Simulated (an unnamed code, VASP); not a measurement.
**SiC53: VASP beside the unnamed code**

```
CELL_PARAMETERS angstrom
-5.35721 -5.35721 0.00000
-5.35721 0.00000 -5.35721
0.00000 -5.35721 -5.35721
ATOMIC_POSITIONS crystal
Si 0.33333 0.66667 0.66667
C 0.00000 0.66667 0.66667
C 0.66667 0.66667 0.66667
C 0.33333 0.33333 0.66667
C 0.00000 0.33333 0.66667
C 0.66667 0.33333 0.66667
C 0.33333 0.00000 0.66667
C 0.00000 0.00000 0.66667
C 0.66667 0.00000 0.66667
C 0.33333 0.66667 0.33333
C 0.00000 0.66667 0.33333
C 0.66667 0.66667 0.33333
C 0.33333 0.33333 0.33333
C 0.00000 0.33333 0.33333
C 0.66667 0.33333 0.33333
C 0.33333 0.00000 0.33333
C 0.00000 0.00000 0.33333
C 0.66667 0.00000 0.33333
C 0.33333 0.66667 0.00000
C 0.00000 0.66667 0.00000
C 0.66667 0.66667 0.00000
C 0.33333 0.33333 0.00000
C 0.00000 0.33333 0.00000
C 0.66667 0.33333 0.00000
C 0.33333 0.00000 0.00000
C 0.00000 0.00000 0.00000
C 0.66667 0.00000 0.00000
C 0.58333 0.58333 0.58333
C 0.25000 0.58333 0.58333
C 0.91667 0.58333 0.58333
C 0.58333 0.25000 0.58333
C 0.25000 0.25000 0.58333
C 0.91667 0.25000 0.58333
C 0.58333 0.91667 0.58333
C 0.25000 0.91667 0.58333
C 0.91667 0.91667 0.58333
C 0.58333 0.58333 0.25000
C 0.25000 0.58333 0.25000
C 0.91667 0.58333 0.25000
C 0.58333 0.25000 0.25000
C 0.25000 0.25000 0.25000
C 0.91667 0.25000 0.25000
C 0.58333 0.91667 0.25000
C 0.25000 0.91667 0.25000
C 0.91667 0.91667 0.25000
C 0.58333 0.58333 0.91667
C 0.25000 0.58333 0.91667
C 0.91667 0.58333 0.91667
C 0.58333 0.25000 0.91667
C 0.25000 0.25000 0.91667
C 0.91667 0.25000 0.91667
C 0.58333 0.91667 0.91667
C 0.25000 0.91667 0.91667
C 0.91667 0.91667 0.91667
```

Alike in both runs: task relaxation of the atoms; functional PBE; k mesh 2 × 2 × 2; occupations gaussian, width 0.01 eV; no spin polarisation.

|  | VASP | unnamed code |
| --- | --- | --- |
| version | VASP 6.6.1 | unnamed code |
| potentials or method | VASP PAW PBE potentials, release 64 (Si, C) | scalar-relativistic, plane waves, PAW |
| plane-wave cutoff (eV) | 520 | 420 |
| valence electrons in the cell | 216 | 216 |

VASP gave:

```
gap on the k mesh at the Fermi level, each at its own relaxed structure (eV) : 3.83
```

Task: Which values does the unnamed code return?

Result: gap on the k mesh at the Fermi level, each at its own relaxed structure (eV): 3.84.

The k mesh is coarse, so the values compare programs but aren't converged.

How long it took:

- unnamed code: 12 s of wall time on 8 threads of an Arm Neoverse V1, started by `dft run input.yaml --threads 8 --pin off --max-ram 22528MiB --backend cpu --events-out ev --progress --plain --runs-dir out`.

Each time is that of a single run on a shared host, so it is rough. The unnamed code's time covers its whole relaxation, of 5 steps. The unnamed code was a development build. These times show the scale of the cost.
